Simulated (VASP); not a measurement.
# Te2Mo: single point with HSE06

Te2Mo:

```
Te Mo
1.0
     3.54213    0.00000    0.00000
    -1.77106    3.06757    0.00000
     0.00000    0.00000   13.42670
Te Mo
4 2
Direct
  0.33333 0.66667 0.61744
  0.66667 0.33333 0.11744
  0.33333 0.66667 0.88256
  0.66667 0.33333 0.38256
  0.33333 0.66667 0.25000
  0.66667 0.33333 0.75000
```

This cell differs from its parent crystal: uniaxial z strain -5.3%.

```
Program             : VASP 6.6.1
Task                : single point
Functional          : HSE06
Potentials or basis : VASP PAW PBE potentials, release 64 (Te, Mo_sv)
Cutoff              : 520 eV
k mesh              : 6 × 6 × 2
Occupations         : gaussian, width 0.01 eV
Spin                : no spin polarisation
```

```yaml
Pressure: -0.2 GPa
Largest_force: 0.266 eV/Å
Band_gap_on_the_k_mesh: 0.96 eV (least direct gap 1.34 eV)
```

Forces in eV/Å, atoms in the order of the input:
```
Te   0.000  0.000  0.266
Te   0.000  0.000  0.266
Te   0.000  0.000 -0.266
Te   0.000  0.000 -0.266
Mo   0.000  0.000  0.000
Mo   0.000  0.000  0.000
```

Stress tensor (GPa, compression positive):
```
-1.33  0.00  0.00
 0.00 -1.33  0.00
 0.00  0.00  1.91
```

Levels at points of the mesh, in eV from the valence-band top:
```csv
k point,band 22,band 23,band 24,band 25,band 26,band 27,band 28,band 29,band 30,band 31
"(0.00, 0.00, 0.00)",-1.50,-1.50,-1.35,-0.11,0.00,3.10,3.10,3.31,3.31,3.33
"(0.50, 0.00, 0.00)",-2.21,-1.48,-1.32,-1.20,-0.74,1.38,1.49,1.68,2.07,2.95
"(0.00, 0.00, 0.50)",-1.53,-1.53,-1.53,-0.02,-0.02,3.14,3.14,3.14,3.14,3.62
"(0.50, 0.00, 0.50)",-2.42,-1.36,-1.36,-0.97,-0.97,1.43,1.43,1.90,1.90,3.45
```

Wall time 33 min on 4 MPI ranks on Intel(R) Xeon(R) Platinum 8488C (Sapphire Rapids) (shared host), peak memory 0.43 GiB a rank.

Caveat: the cell differs from its parent crystal (uniaxial z strain -5.3%); the PAW data sets were made with another functional, which shifts forces and pressure a little; spin-orbit coupling is left out, which moves the levels of the heavy elements; this functional lacks dispersion, which binds layers or chains, so the pressure and a relaxed spacing across them are unreliable. A k mesh can miss the band edges.
